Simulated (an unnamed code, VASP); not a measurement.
## As: VASP beside the unnamed code

INCAR

```
SYSTEM = As
PREC = Accurate
ENCUT = 600
EDIFF = 1E-6
ISMEAR = 0
SIGMA = 0.1
LREAL = .FALSE.
LASPH = .TRUE.
NELM = 80
ALGO = Normal
ISIF = 3
LWAVE = .FALSE.
LCHARG = .FALSE.
GGA = PE
IBRION = 2
NSW = 70
EDIFFG = -0.005
```

KPOINTS

```
regular mesh
0
G
  12 12 10
  0 0 0
```

Contents of POSCAR:

```
As
1.0
    1.8680572768     -5.4147564453      0.0000000000
    1.8680572768      5.4147564453      0.0000000000
    0.0000000000      0.0000000000      4.2989676045
As
4
Direct
    0.1126485188      0.8873514812      0.0555640984
    0.6126485188      0.3873514812      0.4444359016
    0.8873514812      0.1126485188      0.9444359016
    0.3873514812      0.6126485188      0.5555640984
```

Input for the unnamed code:

```yaml
crystal:
  lattice:
    - [1.8680572768, -5.4147564453, 0.0]
    - [1.8680572768, 5.4147564453, 0.0]
    - [0.0, 0.0, 4.2989676045]
  atoms:
    - { symbol: As, position: [0.1126485188, 0.8873514812, 0.0555640984] }
    - { symbol: As, position: [0.6126485188, 0.3873514812, 0.4444359016] }
    - { symbol: As, position: [0.8873514812, 0.1126485188, 0.9444359016] }
    - { symbol: As, position: [0.3873514812, 0.6126485188, 0.5555640984] }
basis:
  ecutwfc: 420
kpoints:
  mp_grid: { grid: [12, 12, 10] }
hamiltonian:
  xc: pbe
scf:
  occupations: { method: gaussian, width: 0.1 }
output:
  forces: true
  stress: true
  eigenvalues: true
relax:
  adjacent_minimum: "off"
  f_tol: 0.005
  max_steps: 50
  cell: { stress_tol: 0.05 }
```

Alike in both runs: task relaxation of cell and atoms; functional PBE; k mesh 12 × 12 × 10; occupations gaussian, width 0.1 eV; no spin polarisation.

|  | VASP | unnamed code |
| --- | --- | --- |
| version | VASP 6.6.1 | unnamed code |
| potentials or method | VASP PAW PBE potentials, release 64 (As) | scalar-relativistic, plane waves, PAW |
| plane-wave cutoff (eV) | 600 | 420 |
| valence electrons in the cell | 20 | 60 |

```csv
,VASP,unnamed code,unnamed code less VASP
"gap on the k mesh at the Fermi level, each at its own relaxed structure (eV)",none,none,-
relaxed volume (Å³/atom),24.82,24.81,-0.002
relaxed length of the cell vector where the two differ most in proportion (Å),4.685,4.692,+0.0070
```

A gap of «none» marks a metal or a gap that the smearing closes. VASP's potentials hold 20 valence electrons a cell and the unnamed code's 60, so a difference there can come from the potentials and not from the codes.

Time and hardware:

|  | VASP | unnamed code |
| --- | --- | --- |
| wall time | not given | 5.2 min |
| run on | 1 core | 2 threads |
| processor | Intel Xeon 8259CL | Intel Xeon at 2.7 GHz |
| launch command | `mpirun -np 1 vasp_std > vasp.out` | `dft run input.yaml --threads 2 --pin off --max-ram 5120MiB --backend cpu --events-out ev --progress --plain --runs-dir out` |

Each time is that of a single run on a host shared with other jobs, which can slow it. The unnamed code's time covers its whole relaxation, of 10 steps. The unnamed code was a development build. These times show the scale of the cost.
